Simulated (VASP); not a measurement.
Write the native input for VASP 6.6.1 that does the following.

* Task: single point
* Functional: PBE
* Potentials or basis: VASP PAW PBE potentials, release 64 (Al, Nb_sv, Ga_d)
* Cutoff: 500 eV
* k mesh: 4 × 4 × 6
* Occupations: gaussian, width 0.1 eV
* Spin: no spin polarisation
* Dipole correction: no
* Further INCAR settings: ALGO = Normal; EDIFF = 1e-06; NBANDS = 34

The structure of NbAl4Ga2 lies in POSCAR:

```
NbAl4Ga2
1.0
    2.3574712181     -8.6397397540      0.0000000000
    2.3574712181      8.6397397540      0.0000000000
    0.0000000000      0.0000000000      2.8423517958
Al Nb Ga
4 1 2
Direct
    0.8528756761      0.1471243239      0.5000000000
    0.1471243239      0.8528756761      0.5000000000
    0.7129810668      0.2870189332      0.0000000000
    0.2870189332      0.7129810668      0.0000000000
    0.0000000000      0.0000000000      0.0000000000
    0.5728279080      0.4271720920      0.5000000000
    0.4271720920      0.5728279080      0.5000000000
```

The cell was generated, and may not be a known phase.

One way to write it, as run:

INCAR

```
SYSTEM = NbAl4Ga2
PREC = Accurate
ENCUT = 500
EDIFF = 1E-6
ISMEAR = 0
SIGMA = 0.1
LREAL = .FALSE.
LASPH = .TRUE.
NELM = 120
ALGO = Normal
ISIF = 2
LWAVE = .FALSE.
LCHARG = .FALSE.
GGA = PE
NBANDS = 34
GGA_COMPAT = .FALSE.
```

KPOINTS

```
Automatic mesh
0
G
  4 4 6
  0 0 0
```

Potentials or basis: VASP PAW PBE potentials, release 64 (Al, Nb_sv, Ga_d).

Run with:

```console
$ cat potpaw_PBE.64/Al/POTCAR potpaw_PBE.64/Nb_sv/POTCAR potpaw_PBE.64/Ga_d/POTCAR > POTCAR
$ mpirun -np 1 vasp_std > vasp.out
```

It gave:

```
Pressure               : 0.0 GPa
Largest force          : 0.030 eV/Å
Band gap on the k mesh : zero (an odd number of electrons rules out a gap without spin polarisation)
```

Caveat: the k points lie up to 0.37 Å⁻¹ apart, too coarse for converged energies and pressures of a metal.

It took 3.1 min on 1 thread of Intel(R) Xeon(R) Processor (Emerald Rapids), on a shared host, peak memory 0.38 GiB.
